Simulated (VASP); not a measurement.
**Cr: single point with PBE**

The system is Cr.

```
Cr
1.0
     2.35472    0.00000    0.00000
     0.00000    2.35472    0.00000
     0.00000    0.00000    2.35472
Cr
1
Direct
  0.00000 0.00000 0.00000
```

```yaml
Program: VASP 6.6.1
Task: single point
Functional: PBE
Potentials_or_basis: VASP PAW PBE potentials, release 64 (Cr_pv)
Cutoff: 500 eV
k_mesh: 23 × 23 × 23
Occupations: fermi-dirac, width 0.0612256 eV
Spin: no spin polarisation
```

- Pressure: -3.7 GPa
- Band gap on the k mesh: zero (band 6 reaches 10.40 eV, above the bottom of band 7 at 8.76 eV)

Levels at points of the mesh, in eV from the Fermi level:
```
           k point  band 2  band 3  band 4  band 5  band 6  band 7  band 8  band 9  band 10  band 11
(0.00, 0.00, 0.00)  -42.55  -42.55   -7.27   -3.09   -3.09    2.40    2.40    2.40     7.51    19.35
```

Run time: 24 s on 1 thread of AMD EPYC 7R13 Processor (Zen 3) (shared host), peak memory 0.13 GiB.

Caveat: the run has no spin polarisation. Spin polarisation is off, so any magnetic state and its effect on volume and gap are missing.
